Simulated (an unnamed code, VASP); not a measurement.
**Li3H2: VASP beside the unnamed code**

Contents of INCAR:

```
SYSTEM = Li3H2
PREC = Accurate
ENCUT = 1230
EDIFF = 1E-7
ISMEAR = 0
SIGMA = 0.2
LREAL = .FALSE.
LASPH = .TRUE.
NELM = 120
ALGO = Normal
ISIF = 3
LWAVE = .FALSE.
LCHARG = .FALSE.
GGA = PE
IBRION = 2
NSW = 36
EDIFFG = -0.08
GGA_COMPAT = .FALSE.
NELMIN = 4
```

The input KPOINTS:

```
regular mesh
0
G
  5 5 4
  0 0 0
```

Contents of POSCAR:

```
Li3H2
1.0
    3.6697364200      0.0000000000      0.0000000000
   -1.3464597100      3.4456474800      0.0000000000
   -1.2320515800     -0.9331858000      4.6824969000
Li H
3 2
Direct
    0.3900911300      0.6731453000      0.5039580700
    0.6355458500      0.1015313000      0.2705181400
    0.9647841500      0.9130399300      0.9306450100
    0.0423702100      0.3039348500      0.7840947600
    0.2357811600      0.1861389500      0.3005978700
```

Input for the unnamed code:

```yaml
crystal:
  lattice:
    - [3.66973642, 0.0, 0.0]
    - [-1.34645971, 3.44564748, 0.0]
    - [-1.23205158, -0.9331858, 4.6824969]
  atoms:
    - { symbol: Li, position: [0.39009113, 0.6731453, 0.50395807] }
    - { symbol: Li, position: [0.63554585, 0.1015313, 0.27051814] }
    - { symbol: Li, position: [0.96478415, 0.91303993, 0.93064501] }
    - { symbol: H, position: [0.04237021, 0.30393485, 0.78409476] }
    - { symbol: H, position: [0.23578116, 0.18613895, 0.30059787] }
basis:
  ecutwfc: 420
kpoints:
  mp_grid: { grid: [5, 5, 4] }
hamiltonian:
  xc: pbe
scf:
  occupations: { method: gaussian, width: 0.2 }
  lower_state_search: "off"
output:
  forces: true
  stress: true
  eigenvalues: true
relax:
  adjacent_minimum: "off"
  f_tol: 0.08
  max_steps: 16
  cell: { stress_tol: 0.8 }
```

Alike in both runs: task relaxation of cell and atoms; functional PBE; k mesh 5 × 5 × 4; occupations gaussian, width 0.2 eV; no spin polarisation.

|  | VASP | unnamed code |
| --- | --- | --- |
| version | VASP 6.6.1 | unnamed code |
| potentials or method | VASP PAW PBE potentials, release 64 (Li_sv, H_h) | scalar-relativistic, plane waves, PAW |
| plane-wave cutoff (eV) | 1230 | 420 |
| valence electrons in the cell | 11 | 11 |

|  | VASP | unnamed code | unnamed code less VASP |
| --- | --- | --- | --- |
| gap on the k mesh at the Fermi level, each at its own relaxed structure (eV) | none | none | - |
| relaxed volume (Å³/atom) | 10.50 | 10.11 | -0.394 |
| relaxed length of the cell vector where the two differ most in proportion (Å) | 4.527 | 4.171 | -0.3566 |

A gap of «none» marks a metal or a gap that the smearing closes. One of these differences is far larger than is usual between the two programs; its cause wasn't traced.

The k mesh is coarse, so the values compare programs but aren't converged.

Time and hardware:

- unnamed code: 22 s of wall time on 1 thread of an Intel Xeon 6975P-C (Granite Rapids), started by `dft run input.yaml --threads 1 --pin off --max-ram 2560MiB --backend cpu --events-out ev --progress --plain --runs-dir out`.

Each time is that of a single run on a host shared with other jobs, which can slow it. The unnamed code's time covers its whole relaxation, of 14 steps. The unnamed code was a development build.
